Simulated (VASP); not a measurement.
Wanted: the native input for a VASP 6.6.1 run.

```yaml
Task: single point
Functional: PBE
Potentials_or_basis: VASP PAW PBE potentials, release 64 (Sr_sv, V_sv, O)
Cutoff: 520 eV
k_mesh: 10 × 10 × 10
Occupations: gaussian, width 0.1 eV
Spin: collinear spin
Starting_moments: "[0.0, 0.15, 0.0, 0.0, 0.0] μB"
Dipole_correction: no
Further_INCAR_settings: ALGO = Normal; EDIFF = 1e-06; NBANDS = 32
```

The structure of SrVO3 lies in POSCAR:

```
SrVO3
1.0
    3.5227851923      0.0000000000      0.0000000000
    0.0000000000      3.5227851923      0.0000000000
    0.0000000000      0.0000000000      3.5227851923
Sr V O
1 1 3
Direct
    0.5000000000      0.5000000000      0.5000000000
    0.0000000000      0.0000000000      0.0000000000
    0.5000000000      0.0000000000      0.0000000000
    0.0000000000      0.5000000000      0.0000000000
    0.0000000000      0.0000000000      0.5000000000
```

One way to write it, as run:

INCAR

```
SYSTEM = SrVO3
ALGO = Normal
EDIFF = 1E-6
ENCUT = 520
GGA = PE
ISIF = 2
ISMEAR = 0
ISPIN = 2
LASPH = .True.
LCHARG = .False.
LMAXMIX = 4
LORBIT = 11
LREAL = .False.
LWAVE = .False.
MAGMOM = 0 0.15 0 0 0
NBANDS = 32
NELM = 150
PREC = Accurate
SIGMA = 0.1
```

KPOINTS

```
k-points
0
Gamma
  10 10 10
  0 0 0
```

Potentials or basis: VASP PAW PBE potentials, release 64 (Sr_sv, V_sv, O).

Command:

```sh
$ cat potpaw_PBE.64/Sr_sv/POTCAR potpaw_PBE.64/V_sv/POTCAR potpaw_PBE.64/O/POTCAR > POTCAR
$ mpirun -np 1 vasp_std > vasp.out
```

It gave:

* Pressure: 92.5 GPa
* Net moment: 0.00 μB per cell
* Valence electrons inside the program's atomic spheres: Sr 8.28; V 12.48; O 5.22

Caveat: the cell stands under pressure.

Run time: 66 s on 1 thread of Intel(R) Xeon(R) 6975P-C (Granite Rapids), on a shared host, peak memory 0.25 GiB.
